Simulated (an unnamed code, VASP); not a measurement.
# ZnSe in VASP and in the unnamed code

Contents of INCAR:

```
SYSTEM = ZnSe
PREC     = Accurate       ! precision mode
ENCUT    = 520            ! plane-wave cutoff, eV
EDIFF    = 1E-6           ! SCF threshold, eV
ISMEAR   = 0              ! smearing method
SIGMA    = 0.05           ! smearing width, eV
LREAL    = .FALSE.        ! projectors in reciprocal space
LASPH    = .TRUE.         ! aspherical terms in the spheres
NELM     = 60             ! most SCF steps
ALGO     = Normal         ! electronic algorithm
ISIF     = 2              ! what is computed and relaxed
LWAVE    = .FALSE.        ! write WAVECAR
LCHARG   = .FALSE.        ! write CHGCAR
GGA      = CA             ! functional
NBANDS   = 26             ! bands
```

Contents of KPOINTS:

```
regular mesh
0
G
  8 8 6
  0 0 0
```

Contents of POSCAR:

```
ZnSe
1.0
    3.9824792206      0.0000000000      0.0000000000
    0.0000000000      3.9824792206      0.0000000000
    0.0000000000      0.0000000000      5.5715000000
Zn Se
2 2
Direct
    0.0000000000      0.0000000000      0.0000000000
    0.5000000000      0.5000000000      0.0000000000
    0.0000000000      0.5000000000      0.2797006019
    0.5000000000      0.0000000000      0.7202993981
```

Input for the unnamed code:

```yaml
crystal:
  lattice:
    - [3.9824792206, 0.0, 0.0]
    - [0.0, 3.9824792206, 0.0]
    - [0.0, 0.0, 5.5715]
  atoms:
    - { symbol: Zn, position: [0.0, 0.0, 0.0] }
    - { symbol: Zn, position: [0.5, 0.5, 0.0] }
    - { symbol: Se, position: [0.0, 0.5, 0.2797006019] }
    - { symbol: Se, position: [0.5, 0.0, 0.7202993981] }
basis:
  ecutwfc: 520.0
kpoints:
  mp_grid: { grid: [8, 8, 6] }
hamiltonian:
  xc: lda
  pseudopotentials: { kind: paw, paw: { folder: soft_1 } }
scf:
  occupations: { method: gaussian, width: 0.05 }
output:
  forces: true
  stress: true
  eigenvalues: true
```

Alike in both runs: task single point; functional LDA; k mesh 8 × 8 × 6; occupations gaussian, width 0.05 eV; no spin polarisation.

```csv
,VASP,unnamed code
version,VASP 6.6.1,unnamed code
potentials or method,"VASP PAW LDA potentials, release 64 (Zn, Se), cutoff 520 eV","scalar-relativistic, plane waves, PAW"
valence electrons in the cell,36,56
```

|  | VASP | unnamed code | unnamed code less VASP |
| --- | --- | --- | --- |
| gap on the k mesh at the Fermi level (eV) | 1.40 | 1.38 | -0.024 |
| least direct gap on the mesh (eV) | 1.40 | 1.38 | -0.024 |
| pressure (GPa) | -3.3 | -3.7 | -0.33 |
| traceless stress, the component that is largest in VASP (GPa) | -1.46 | -1.46 | +0.008 |
| rms of the force components (eV/Å) | 0.299 | 0.322 | +0.0226 |

LDA's correlation is that of Perdew and Zunger in VASP and of Perdew and Wang (1992) in the unnamed code. Atom by atom the forces differ by 0.023 eV/Å (rms over components). VASP's potentials hold 36 valence electrons a cell and the unnamed code's 56, so a difference there can come from the potentials and not from the codes.

Run times:

|  | VASP | unnamed code |
| --- | --- | --- |
| wall time | not given | 31 s |
| run on | 1 core | 1 thread |
| processor | Intel Xeon 6975P-C (Granite Rapids) | Arm Neoverse N1 |
| launch command | `mpirun -np 1 vasp_std > vasp.out` | `dft run input.yaml --threads 1 --pin off --max-ram 2048MiB --backend cpu --events-out ev --progress --plain --runs-dir out` |

Each run was timed once on a shared host, so it is rough. A run may also have computed things that aren't shown. The unnamed code was a development build.
